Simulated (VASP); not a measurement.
# CdSe (Fm-3m) in VASP: further runs, part 2 of 2

VASP 6.6.1.

## 4. Single point, PBE (19.83 Å³/atom)

This run uses another cell than the first one, of 19.83 Å³/atom.

Contents of INCAR:

```
SYSTEM = CdSe
PREC = Accurate
ENCUT = 500
EDIFF = 1E-6
ISMEAR = 0
SIGMA = 0.05
LREAL = .FALSE.
LASPH = .TRUE.
NELM = 120
ALGO = Normal
ISIF = 2
LWAVE = .FALSE.
LCHARG = .FALSE.
GGA = PE
NBANDS = 16
GGA_COMPAT = .FALSE.
```

Contents of KPOINTS:

```
regular mesh
0
G
  12 12 12
  0 0 0
```

Contents of POSCAR:

```
CdSe
1.0
    0.0000000000      2.7065934952      2.7065934952
    2.7065934952      0.0000000000      2.7065934952
    2.7065934952      2.7065934952      0.0000000000
Cd Se
1 1
Direct
    0.0000000000      0.0000000000      0.0000000000
    0.5000000000      0.5000000000      0.5000000000
```

Potentials or basis: VASP PAW PBE potentials, release 64 (Cd, Se).

Started as:

```
$ cat potpaw_PBE.64/Cd/POTCAR potpaw_PBE.64/Se/POTCAR > POTCAR
$ mpirun -np 1 vasp_std > vasp.out
```

OUTCAR:

```text
SYSTEM = CdSe
   PREC = Accurate
   ENCUT = 500
   EDIFF = 1E-6
   ISMEAR = 0
   LREAL = .FALSE.
   LASPH = .TRUE.
   NELM = 120
   ISIF = 2
   GGA = PE

 ion  position               nearest neighbor table
   1  0.000  0.000  0.000-   2 2.71   2 2.71   2 2.71   2 2.71   2 2.71   2 2.71
   2  0.500  0.500  0.500-   1 2.71   1 2.71   1 2.71   1 2.71   1 2.71   1 2.71

  LATTYP: Found a face centered cubic cell.
 ALAT       =     5.4131869904

  Lattice vectors:

 A1 = (   0.0000000000,   2.7065934952,   2.7065934952)
 A2 = (   2.7065934952,   0.0000000000,   2.7065934952)
 A3 = (   2.7065934952,   2.7065934952,   0.0000000000)

Analysis of symmetry for initial positions (statically):
=====================================================================
 Subroutine PRICEL returns:
 Original cell was already a primitive cell.

 Routine SETGRP: Setting up the symmetry group for a
 face centered cubic supercell.

 Subroutine GETGRP returns: Found 48 space group operations
 (whereof 48 operations were pure point group operations)
 out of a pool of 48 trial point group operations.

The static configuration has the point symmetry O_h .

Analysis of symmetry for dynamics (positions and initial velocities):
=====================================================================
 Subroutine PRICEL returns:
 Original cell was already a primitive cell.

 Routine SETGRP: Setting up the symmetry group for a
 face centered cubic supercell.

 Subroutine GETGRP returns: Found 48 space group operations
 (whereof 48 operations were pure point group operations)
 out of a pool of 48 trial point group operations.

The dynamic configuration has the point symmetry O_h .

 Subroutine INISYM returns: Found 48 space group operations
 (whereof 48 operations are pure point group operations),
 and found     1 'primitive' translations

[... 107 lines left out ...]
   EMIN   =  10.00;   EMAX   =-10.00  energy-range for DOS
   EFERMI =   0.00;   METHOD = LEGACY
   ISMEAR =     0;   SIGMA  =   0.05  broadening in eV -4-tet -1-fermi 0-gaus
   EFERMI_NEDOS =   21; number of points for ismear=-14 and -15
   IALGO  =     38    algorithm
   IMIX   =      4    mixing-type and parameters
     AMIX     =   0.40;   BMIX     =  1.00
     AMIX_MAG =   1.60;   BMIX_MAG =  1.00
  volume/ion in A,a.u.               =      19.83       133.80
  Fermi-wavevector in a.u.,A,eV,Ry     =   1.258151  2.377560 21.537247  1.582943
  Thomas-Fermi vector in A             =   2.391774
   LORBIT       =      0    0 simple, 1 ext, 2 COOP (PROOUT), +10 PAW based schemes
   GGA     = PE    functional components
   LHFCALC =     F    Hartree Fock is set to
   AEXX    =    0.0000 exact exchange contribution
   IVDW    =     0    specifies the selected vdW correction
   LEPSILON=     F    determine dielectric tensor
   LRPA    =     F    only Hartree local field effects (RPA)
 non-spin polarized calculation
 Gauss-broadening in eV      SIGMA  =   0.05
  energy-cutoff  :      500.00
  volume of cell :       39.66
 maximum number of plane-waves:      1036
   NGX = 13   NGY = 13   NGZ = 13

 number of electron      18.0000008 magnetization

 Free energy of the ion-electron system (eV)
  ---------------------------------------------------
  ext. energy  EPLUGINS =         0.00000000
  ---------------------------------------------------
  free energy    TOTEN  =        -4.86143798 eV

  energy without entropy =       -4.86011880  energy(sigma->0) =       -4.86077839

 E-fermi :   4.0452     XC(G=0): -10.8880

 val. band max:        4.0421594018   @ k =   0.5000   0.4167   0.0000
 cond. band min:       4.4063484288   @ k =  -0.4167   0.5000   0.0833
 fundamental gap:      0.3641890270
 Fermi energy:         4.0452033509

 k-point     1 :       0.0000    0.0000    0.0000
  band No.  band energies     occupation
      1     -10.1369      2.00000
      2      -4.3542      2.00000
      3      -4.3542      2.00000
      4      -4.3338      2.00000
      5      -4.3338      2.00000
      6      -4.3338      2.00000
[... 433 lines left out ...]
      3      -4.6348      2.00000
      4      -4.4807      2.00000
      5      -4.1050      2.00000
      6      -4.0561      2.00000
[... 8 lines left out ...]
     15      16.3941      0.00000
     16      17.2331      0.00000

 [... further k-points ...]
[... 5 lines left out ...]
  --------------------------------------------------------------------------------------
  -------------------------------------------------------------------------------------
  Total        4.1278601      4.1278601      4.1278601      0.0000000      0.0000000      0.0000000
  in kB      166.7771127    166.7771127    166.7771127      0.0000000      0.0000000      0.0000000
  external PRESSURE =     166.7771127 kB  Pullay stress =       0.0000000 kB

 VOLUME and BASIS-vectors are now :
 -----------------------------------------------------------------------------
  energy-cutoff  :      500.00
  volume of cell :       39.66
      direct lattice vectors                 reciprocal lattice vectors
     0.000000000  2.706593495  2.706593495    -0.184734058  0.184734058  0.184734058
     2.706593495  0.000000000  2.706593495     0.184734058 -0.184734058  0.184734058
     2.706593495  2.706593495  0.000000000     0.184734058  0.184734058 -0.184734058

 POSITION                                       TOTAL-FORCE (eV/Angst)
 -----------------------------------------------------------------------------------
      0.00000      0.00000      0.00000        -0.000000      0.000000     -0.000000
      2.70659      2.70659      2.70659         0.000000     -0.000000      0.000000
 -----------------------------------------------------------------------------------
    total drift:                               -0.000000      0.000000      0.000000

  FREE ENERGIE OF THE ION-ELECTRON SYSTEM (eV)
  ---------------------------------------------------
  free  energy   TOTEN  =        -4.8614379850 eV

  energy  without entropy=       -4.8601188042  energy(sigma->0) =       -4.86077839
```

It took 22 s on 1 thread of Intel Xeon Platinum 8488C (Sapphire Rapids), shared host; peak memory 0.18 GiB.

Results:

* Free energy: -4.8614 eV
* Pressure: 16.7 GPa
* Band gap on the k mesh: zero (bands 9 and 10 overlap by 0.51 eV)

Caveat: the cell stands under pressure; semilocal functionals underestimate gaps, and a narrow one can read as zero.

## 5. Overview

| cell | k mesh | gap on the mesh (eV) | pressure (GPa) |
| --- | --- | --- | --- |
| a = 4.110 Å, angles 60.0°, 2 atoms | 10 × 10 × 10 | none | -1.9 |
| a = 3.766 Å, angles 60.0°, 2 atoms | 12 × 12 × 12 | none | 23.9 |
| a = 3.828 Å, angles 60.0°, 2 atoms | 12 × 12 × 12 | none | 16.7 |

Alike in all rows: task single point; level PBE; potentials or basis VASP PAW PBE potentials, release 64 (Cd, Se); no spin polarisation; cutoff (eV) 500; smearing gaussian 0.05 eV.

Caveats: semilocal functionals underestimate gaps, and a narrow one can read as zero; the cell stands under pressure (at least some runs).

Total energies depend on the potentials used, so only differences within one code and one set of settings carry meaning.

The gap in the log of VASP goes by the Fermi energy; the results here count the filled bands.